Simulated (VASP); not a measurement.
# Sc4BP3 (P4/mmm) in VASP: single point with PBE

Aim: the single point of Sc4BP3 with PBE.

All numbers are computed with VASP 6.6.1; they aren't measurements. Logs are shortened: lines on timing, memory, paths and dates and some standing lists are left out, and cuts for length are marked.

## (1) The cell of the first run

Symmetry: P4/mmm, No. 123, tetragonal system. The conventional cell has a = 4.866 Å, b = 4.866 Å, c = 6.380 Å, α = 90.00°, β = 90.00°, γ = 90.00°. Within 3.3 Å of Sc (site symmetry 2mm) lie 4 P at 2.48 to 2.90 Å and 2 B at 2.92 Å and 2 Sc at 3.16 to 3.22 Å. Within 3.8 Å of B (site symmetry 4/mmm) lie 8 Sc at 2.92 Å and 10 P at 3.19 to 3.62 Å. P (site symmetry 4/mmm) has 8 Sc at 2.90 Å and 2 B at 3.19 Å within 3.8 Å. P (site symmetry 4mm) has 1 P at 2.26 Å and 4 Sc at 2.48 Å within 3.0 Å.

The cell was generated, and may not be a known phase.

## (2) Single point, PBE

Input file INCAR:

```
  PREC = Accurate
  ENCUT = 500
  EDIFF = 1E-6
  ISMEAR = 0
  SIGMA = 0.2
  LREAL = F
  LASPH = T
  NELM = 120
  ALGO = Normal
  ISIF = 2
  LWAVE = F
  LCHARG = T
  GGA = PE
  LELF = T
  LVHAR = T
  NBANDS = 41
  GGA_COMPAT = F
```

Input file KPOINTS:

```
Automatic mesh
0
Gamma
  4 4 2
```

Input file POSCAR:

```
Sc4BP3
1.0
    4.8659457536      0.0000000000      0.0000000000
    0.0000000000      4.8659457536      0.0000000000
    0.0000000000      0.0000000000      6.3798154303
Sc B P
4 1 3
Direct
    0.5000000000      0.0000000000      0.7477570568
    0.0000000000      0.5000000000      0.7477570568
    0.5000000000      0.0000000000      0.2522429432
    0.0000000000      0.5000000000      0.2522429432
    0.0000000000      0.0000000000      0.0000000000
    0.0000000000      0.0000000000      0.5000000000
    0.5000000000      0.5000000000      0.8230575116
    0.5000000000      0.5000000000      0.1769424884
```

Potentials or basis: VASP PAW PBE potentials, release 64 (Sc_sv, B, P).

Launch:

```console
$ cat potpaw_PBE.64/Sc_sv/POTCAR potpaw_PBE.64/B/POTCAR potpaw_PBE.64/P/POTCAR > POTCAR
$ mpirun -np 1 vasp_std > vasp.out
```

OUTCAR:

```text
PREC = Accurate
   ENCUT = 500
   EDIFF = 1E-6
   ISMEAR = 0
   LREAL = F
   LASPH = T
   NELM = 120
   ISIF = 2
   GGA = PE

 ion  position               nearest neighbor table
   1  0.500  0.000  0.748-   7 2.48   7 2.48   6 2.90   6 2.90   3 3.16   3 3.22
   2  0.000  0.500  0.748-   7 2.48   7 2.48   6 2.90   6 2.90   4 3.16   4 3.22
   3  0.500  0.000  0.252-   8 2.48   8 2.48   6 2.90   6 2.90   1 3.16   1 3.22
   4  0.000  0.500  0.252-   8 2.48   8 2.48   6 2.90   6 2.90   2 3.16   2 3.22
   5  0.000  0.000  0.000-
   6  0.000  0.000  0.500-   1 2.90   2 2.90   3 2.90   4 2.90   2 2.90   4 2.90   1 2.90   3 2.90

   7  0.500  0.500  0.823-   8 2.26   2 2.48   1 2.48   1 2.48   2 2.48
   8  0.500  0.500  0.177-   7 2.26   4 2.48   3 2.48   3 2.48   4 2.48

  LATTYP: Found a simple tetragonal cell.
 ALAT       =     4.8659457536
 C/A-ratio  =     1.3111151980

  Lattice vectors:

 A1 = (   4.8659457536,   0.0000000000,   0.0000000000)
 A2 = (   0.0000000000,   4.8659457536,   0.0000000000)
 A3 = (   0.0000000000,   0.0000000000,   6.3798154303)

Analysis of symmetry for initial positions (statically):
=====================================================================
 Subroutine PRICEL returns:
 Original cell was already a primitive cell.

 Routine SETGRP: Setting up the symmetry group for a
 simple tetragonal supercell.

 Subroutine GETGRP returns: Found 16 space group operations
 (whereof 16 operations were pure point group operations)
 out of a pool of 16 trial point group operations.

The static configuration has the point symmetry D_4h.

Analysis of symmetry for dynamics (positions and initial velocities):
=====================================================================
 Subroutine PRICEL returns:
 Original cell was already a primitive cell.

 Routine SETGRP: Setting up the symmetry group for a
 simple tetragonal supercell.

 Subroutine GETGRP returns: Found 16 space group operations
 (whereof 16 operations were pure point group operations)
 out of a pool of 16 trial point group operations.

The dynamic configuration has the point symmetry D_4h.

 Subroutine INISYM returns: Found 16 space group operations
 (whereof 16 operations are pure point group operations),
 and found     1 'primitive' translations

----------------------------------------------------------------------------------------

                                     Primitive cell

  volume of cell :     151.0576

  direct lattice vectors                    reciprocal lattice vectors
     4.865945754  0.000000000  0.000000000     0.205509895  0.000000000  0.000000000
     0.000000000  4.865945754  0.000000000     0.000000000  0.205509895  0.000000000
     0.000000000  0.000000000  6.379815430     0.000000000  0.000000000  0.156744346

  length of vectors
     4.865945754  4.865945754  6.379815430     0.205509895  0.205509895  0.156744346

  position of ions in fractional coordinates (direct lattice)
     0.500000000  0.000000000  0.747757057
     0.000000000  0.500000000  0.747757057
     0.500000000  0.000000000  0.252242943
     0.000000000  0.500000000  0.252242943
     0.000000000  0.000000000  0.000000000
     0.000000000  0.000000000  0.500000000
     0.500000000  0.500000000  0.823057512
     0.500000000  0.500000000  0.176942488

  ion indices of the primitive-cell ions
   primitive index   ion index
                 1           1
                 2           2
                 3           3
                 4           4
                 5           5
                 6           6
                 7           7
                 8           8

----------------------------------------------------------------------------------------

 KPOINTS: Automatic mesh

Automatic generation of k-mesh.
 Grid dimensions read from file:
 generate k-points for:    4    4    2

 Generating k-lattice:

  Cartesian coordinates                     Fractional coordinates (reciprocal lattice)
     0.051377474  0.000000000  0.000000000     0.250000000  0.000000000  0.000000000
     0.000000000  0.051377474  0.000000000     0.000000000  0.250000000  0.000000000
     0.000000000  0.000000000  0.078372173     0.000000000  0.000000000  0.500000000

  Length of vectors
     0.051377474  0.051377474  0.078372173

  Shift w.r.t. Gamma in fractional coordinates (k-lattice)
     0.000000000  0.000000000  0.000000000

 Subroutine IBZKPT returns following result:
 ===========================================

 Found     12 irreducible k-points:

 Following reciprocal coordinates:
            Coordinates               Weight
  0.000000  0.000000  0.000000      1.000000
  0.250000  0.000000  0.000000      4.000000
  0.500000  0.000000  0.000000      2.000000
  0.250000  0.250000  0.000000      4.000000
  0.500000  0.250000  0.000000      4.000000
  0.500000  0.500000  0.000000      1.000000
  0.000000  0.000000  0.500000      1.000000
  0.250000  0.000000  0.500000      4.000000
  0.500000  0.000000  0.500000      2.000000
  0.250000  0.250000  0.500000      4.000000
  0.500000  0.250000  0.500000      4.000000
  0.500000  0.500000  0.500000      1.000000
   k-points           NKPTS =     12   k-points in BZ     NKDIM =     12   number of bands    NBANDS=     41
   number of dos      NEDOS =    301   number of ions     NIONS =      8
   total plane-waves  NPLWV =  62208
   dimension x,y,z NGX =    36 NGY =   36 NGZ =   48
   dimension x,y,z NGXF=    72 NGYF=   72 NGZF=   96
   ions per type =               4   1   3
   NGX,Y,Z   is equivalent  to a cutoff of  12.30, 12.30, 12.51 a.u.
   NGXF,Y,Z  is equivalent  to a cutoff of  24.60, 24.60, 25.02 a.u.
 SYSTEM =  unknown system
   PREC   = accura    normal or accurate (medium, high low for compatibility)
   ISTART =      0    job   : 0-new  1-cont  2-samecut
   ICHARG =      2    charge: 1-file 2-atom 10-const
   ISPIN  =      1    spin polarized calculation?
   LNONCOLLINEAR =      F non collinear calculations
   LSORBIT =      F    spin-orbit coupling
   LASPH  =      T    aspherical Exc in radial PAW
   ENCUT  =  500.0 eV  36.75 Ry    6.06 a.u.   8.87  8.87 11.63*2*pi/ulx,y,z
   NELM   =    120;   NELMIN=  2; NELMDL= -5     # of ELM steps
   EDIFF  = 0.1E-05   stopping-criterion for ELM
   LREAL  =      F    real-space projection
   EDIFFG = 0.1E-04   stopping-criterion for IOM
   NSW    =      0    number of steps for IOM
   IBRION =     -1    ionic relax: 0-MD 1-quasi-New 2-CG
   NFREE  =      0    steps in history (QN), initial steepest desc. (CG)
   ISIF   =      2    stress and relaxation
   ISYM   =      2    0-nonsym 1-usesym 2-fastsym
   POTIM  = 0.5000    time-step for ionic-motion
   TEBEG  =    0.0;   TEEND  =   0.0 temperature during run
   PSTRESS=    0.0 pullay stress
   NELECT =      62.0000    total number of electrons
   NUPDOWN=      -1.0000    fix difference up-down
   EMIN   =  10.00;   EMAX   =-10.00  energy-range for DOS
   EFERMI =   0.00;   METHOD = LEGACY
   ISMEAR =     0;   SIGMA  =   0.20  broadening in eV -4-tet -1-fermi 0-gaus
   EFERMI_NEDOS =   21; number of points for ismear=-14 and -15
   IALGO  =     38    algorithm
   IMIX   =      4    mixing-type and parameters
     AMIX     =   0.40;   BMIX     =  1.00
     AMIX_MAG =   1.60;   BMIX_MAG =  1.00
  volume/ion in A,a.u.               =      18.88       127.42
  Fermi-wavevector in a.u.,A,eV,Ry     =   1.216628  2.299094 20.139125  1.480184
  Thomas-Fermi vector in A             =   2.351976
   LORBIT       =      0    0 simple, 1 ext, 2 COOP (PROOUT), +10 PAW based schemes
   GGA     = PE    functional components
   LHFCALC =     F    Hartree Fock is set to
   AEXX    =    0.0000 exact exchange contribution
   IVDW    =     0    specifies the selected vdW correction
   LEPSILON=     F    determine dielectric tensor
   LRPA    =     F    only Hartree local field effects (RPA)
 non-spin polarized calculation
 Gauss-broadening in eV      SIGMA  =   0.20
  energy-cutoff  :      500.00
  volume of cell :      151.06
 maximum number of plane-waves:      3858
 NGX is ok and might be reduce to    36
   NGX = 17   NGY = 17   NGZ = 23

 number of electron      62.0000001 magnetization

 Free energy of the ion-electron system (eV)
  ---------------------------------------------------
  ext. energy  EPLUGINS =         0.00000000
  ---------------------------------------------------
  free energy    TOTEN  =       -51.68250628 eV

  energy without entropy =      -51.61213564  energy(sigma->0) =      -51.64732096

 E-fermi :   5.1249     XC(G=0): -10.2836

 val. band max:        5.0457060283   @ k =   0.2500   0.2500   0.5000
 cond. band min:       5.2930634261   @ k =   0.5000   0.0000   0.0000
 fundamental gap:      0.2473573977
 Fermi energy:         5.1249495178

 k-point     1 :       0.0000    0.0000    0.0000
  band No.  band energies     occupation
      1     -44.3232      2.00000
      2     -44.3003      2.00000
      3     -44.2960      2.00000
      4     -44.2741      2.00000
      5     -23.1769      2.00000
      6     -23.1373      2.00000
[... 33 lines left out ...]
     40       7.4872      0.00000
     41       7.6744      0.00000

 k-point     2 :       0.2500    0.0000    0.0000
  band No.  band energies     occupation
      1     -44.3198      2.00000
      2     -44.3036      2.00000
      3     -44.2928      2.00000
      4     -44.2772      2.00000
      5     -23.1708      2.00000
      6     -23.1428      2.00000
[... 33 lines left out ...]
     40       7.4958      0.00000
     41       7.9057      0.00000

 k-point     3 :       0.5000    0.0000    0.0000
  band No.  band energies     occupation
      1     -44.3117      2.00000
      2     -44.3115      2.00000
      3     -44.2850      2.00000
      4     -44.2849      2.00000
      5     -23.1565      2.00000
      6     -23.1563      2.00000
[... 33 lines left out ...]
     40       7.6229      0.00000
     41       7.8696      0.00000

 k-point     4 :       0.2500    0.2500    0.0000
  band No.  band energies     occupation
      1     -44.3173      2.00000
      2     -44.3059      2.00000
      3     -44.2904      2.00000
      4     -44.2794      2.00000
      5     -23.1663      2.00000
      6     -23.1465      2.00000
[... 33 lines left out ...]
     40       7.7372      0.00000
     41       7.9187      0.00000

 k-point     5 :       0.5000    0.2500    0.0000
  band No.  band energies     occupation
      1     -44.3115      2.00000
      2     -44.3115      2.00000
      3     -44.2849      2.00000
      4     -44.2848      2.00000
      5     -23.1561      2.00000
      6     -23.1560      2.00000
[... 33 lines left out ...]
     40       7.7832      0.00000
     41       8.0478      0.00000

 k-point     6 :       0.5000    0.5000    0.0000
  band No.  band energies     occupation
      1     -44.3114      2.00000
      2     -44.3114      2.00000
      3     -44.2848      2.00000
      4     -44.2848      2.00000
      5     -23.1555      2.00000
      6     -23.1555      2.00000
[... 33 lines left out ...]
     40       8.0198      0.00000
     41       8.3152      0.00000

 k-point     7 :       0.0000    0.0000    0.5000
  band No.  band energies     occupation
      1     -44.3114      2.00000
      2     -44.3079      2.00000
      3     -44.2889      2.00000
      4     -44.2855      2.00000
      5     -23.0575      2.00000
      6     -23.0292      2.00000
[... 33 lines left out ...]
     40       7.4380      0.00000
     41       7.4994      0.00000

 k-point     8 :       0.2500    0.0000    0.5000
  band No.  band energies     occupation
      1     -44.3080      2.00000
      2     -44.3045      2.00000
      3     -44.2922      2.00000
      4     -44.2887      2.00000
      5     -23.0526      2.00000
      6     -23.0303      2.00000
[... 33 lines left out ...]
     40       7.1423      0.00000
     41       7.2549      0.00000

 k-point     9 :       0.5000    0.0000    0.5000
  band No.  band energies     occupation
      1     -44.3001      2.00000
      2     -44.3000      2.00000
      3     -44.2966      2.00000
      4     -44.2964      2.00000
      5     -23.0415      2.00000
      6     -23.0410      2.00000
[... 33 lines left out ...]
     40       6.8234      0.00000
     41       7.4527      0.00000

 k-point    10 :       0.2500    0.2500    0.5000
  band No.  band energies     occupation
      1     -44.3057      2.00000
      2     -44.3021      2.00000
      3     -44.2944      2.00000
      4     -44.2909      2.00000
      5     -23.0492      2.00000
      6     -23.0333      2.00000
[... 33 lines left out ...]
     40       7.2754      0.00000
     41       7.2847      0.00000

 k-point    11 :       0.5000    0.2500    0.5000
  band No.  band energies     occupation
      1     -44.3000      2.00000
      2     -44.2999      2.00000
      3     -44.2965      2.00000
      4     -44.2964      2.00000
      5     -23.0411      2.00000
      6     -23.0408      2.00000
[... 33 lines left out ...]
     40       7.2701      0.00000
     41       7.3776      0.00000

 k-point    12 :       0.5000    0.5000    0.5000
  band No.  band energies     occupation
      1     -44.2999      2.00000
      2     -44.2999      2.00000
      3     -44.2964      2.00000
      4     -44.2964      2.00000
      5     -23.0406      2.00000
      6     -23.0406      2.00000
[... 33 lines left out ...]
     40       7.5949      0.00000
     41       7.6568      0.00000

------------------------ aborting loop because EDIFF is reached ----------------------------------------

  FORCE on cell =-STRESS in cart. coord.  units (eV):
  Direction    XX          YY          ZZ          XY          YZ          ZX
  --------------------------------------------------------------------------------------
  -------------------------------------------------------------------------------------
  Total        0.3351072      0.3351072      0.1257284      0.0000000     -0.0000000      0.0000000
  in kB        3.5542808      3.5542808      1.3335254      0.0000000     -0.0000000      0.0000000
  external PRESSURE =       2.8140290 kB  Pullay stress =       0.0000000 kB

 VOLUME and BASIS-vectors are now :
 -----------------------------------------------------------------------------
  energy-cutoff  :      500.00
  volume of cell :      151.06
      direct lattice vectors                 reciprocal lattice vectors
     4.865945754  0.000000000  0.000000000     0.205509895  0.000000000  0.000000000
     0.000000000  4.865945754  0.000000000     0.000000000  0.205509895  0.000000000
     0.000000000  0.000000000  6.379815430     0.000000000  0.000000000  0.156744346

 POSITION                                       TOTAL-FORCE (eV/Angst)
 -----------------------------------------------------------------------------------
      2.43297      0.00000      4.77055        -0.000000      0.000000     -0.002152
      0.00000      2.43297      4.77055         0.000000      0.000000     -0.002152
      2.43297      0.00000      1.60926         0.000000      0.000000      0.002152
      0.00000      2.43297      1.60926         0.000000      0.000000      0.002152
      0.00000      0.00000      0.00000         0.000000      0.000000      0.000000
      0.00000      0.00000      3.18991         0.000000      0.000000      0.000000
      2.43297      2.43297      5.25096         0.000000     -0.000000      0.062194
      2.43297      2.43297      1.12886        -0.000000      0.000000     -0.062194
 -----------------------------------------------------------------------------------
    total drift:                                0.000000     -0.000000     -0.000000

  FREE ENERGIE OF THE ION-ELECTRON SYSTEM (eV)
  ---------------------------------------------------
  free  energy   TOTEN  =       -51.6825062789 eV

  energy  without entropy=      -51.6121356411  energy(sigma->0) =      -51.64732096
```

It took 59 s on 1 thread of Intel Xeon 8481C, shared host; peak memory 0.26 GiB.

What came out:

- Free energy: -51.6825 eV
- Pressure: 0.3 GPa
- Largest force: 0.062 eV/Å
- Band gap on the k mesh: zero (bands 31 and 32 overlap by 1.01 eV)

Forces in eV/Å, atoms in the order of the input:
```
Sc   0.000  0.000 -0.002
Sc   0.000  0.000 -0.002
Sc   0.000  0.000  0.002
Sc   0.000  0.000  0.002
B    0.000  0.000  0.000
P    0.000  0.000  0.000
P    0.000  0.000  0.062
P    0.000  0.000 -0.062
```

Caveat: the k points lie up to 0.49 Å⁻¹ apart, too coarse for converged energies and pressures of a metal.

The gap in the log of VASP goes by the Fermi energy; the results here count the filled bands.